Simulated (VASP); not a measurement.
Wanted: the native input for a VASP 6.6.1 run.

* Task: single point
* Functional: PBE0
* Potentials or basis: VASP PAW PBE potentials, release 64 (B, N)
* Cutoff: 520 eV
* k mesh: 9 × 9 × 4
* Occupations: gaussian, width 0.01 eV
* Spin: no spin polarisation
* Dipole correction: no
* Grid for exact exchange (PRECFOCK): Normal
* Further INCAR settings: ALGO = Normal; EDIFF = 1e-06; NBANDS = 16
* Share of exact exchange: 0.25

The system is BN.

```
CELL_PARAMETERS angstrom
2.50058 0.00000 0.00000
-1.25029 2.16557 0.00000
0.00000 0.00000 6.52364
ATOMIC_POSITIONS crystal
B 0.33333 0.66667 0.25000
B 0.66667 0.33333 0.75000
N 0.33333 0.66667 0.75000
N 0.66667 0.33333 0.25000
```

These files were run (other wordings do the same):

POSCAR

```
BN
1.0
    2.5005825875      0.0000000000      0.0000000000
   -1.2502912938      2.1655680450      0.0000000000
    0.0000000000      0.0000000000      6.5236359444
B N
2 2
Direct
    0.3333333333      0.6666666667      0.2500000000
    0.6666666667      0.3333333333      0.7500000000
    0.3333333333      0.6666666667      0.7500000000
    0.6666666667      0.3333333333      0.2500000000
```

INCAR.step1

```
ALGO     = Normal         # electronic algorithm
EDIFF    = 1E-5           # SCF threshold, eV
ENCUT    = 520            # plane-wave cutoff, eV
GGA      = PE             # functional
ISIF     = 2              # what is computed and relaxed
ISMEAR   = 0              # smearing method
KPAR     = 2            
LASPH    = T              # aspherical terms in the spheres
LREAL    = F              # projectors in reciprocal space
LWAVE    = T              # write WAVECAR
NBANDS   = 16             # bands
NELM     = 100            # most SCF steps
PREC     = Accurate       # precision mode
SIGMA    = 0.01           # smearing width, eV
```

INCAR.step2

```
AEXX     = 0.25           # exact-exchange fraction
ALGO     = Normal         # electronic algorithm
EDIFF    = 1E-6           # SCF threshold, eV
ENCUT    = 520            # plane-wave cutoff, eV
GGA      = PE             # functional
ISIF     = 2              # what is computed and relaxed
ISMEAR   = 0              # smearing method
ISTART   = 1            
KPAR     = 2            
LASPH    = T              # aspherical terms in the spheres
LCHARG   = T              # write CHGCAR
LHFCALC  = T              # exact exchange
LREAL    = F              # projectors in reciprocal space
LVHAR    = T            
LWAVE    = F              # write WAVECAR
NBANDS   = 16             # bands
NELM     = 100            # most SCF steps
PREC     = Accurate       # precision mode
PRECFOCK = Normal       
SIGMA    = 0.01           # smearing width, eV
```

KPOINTS

```
k-points
0
Gamma
  9 9 4
```

Potentials or basis: VASP PAW PBE potentials, release 64 (B, N).

Run with:

```bash
$ cat potpaw_PBE.64/B/POTCAR potpaw_PBE.64/N/POTCAR > POTCAR
$ cp INCAR.step1 INCAR
$ mpirun -np 2 vasp_std > vasp.out
$ cp INCAR.step2 INCAR
$ mpirun -np 2 vasp_std > vasp.out
```

It gave:

```json
{"Pressure": "-0.3 GPa", "Band gap on the k mesh": "6.47 eV (least direct gap 6.77 eV)"}
```

Caveat: the PAW data sets were made with another functional, which shifts forces and pressure a little; this functional lacks dispersion, which binds layers or chains, so the pressure and a relaxed spacing across them are unreliable.

It took 15 min on 2 MPI ranks on Intel(R) Xeon(R) 6975P-C (Granite Rapids), on a shared host, peak memory 0.17 GiB a rank.
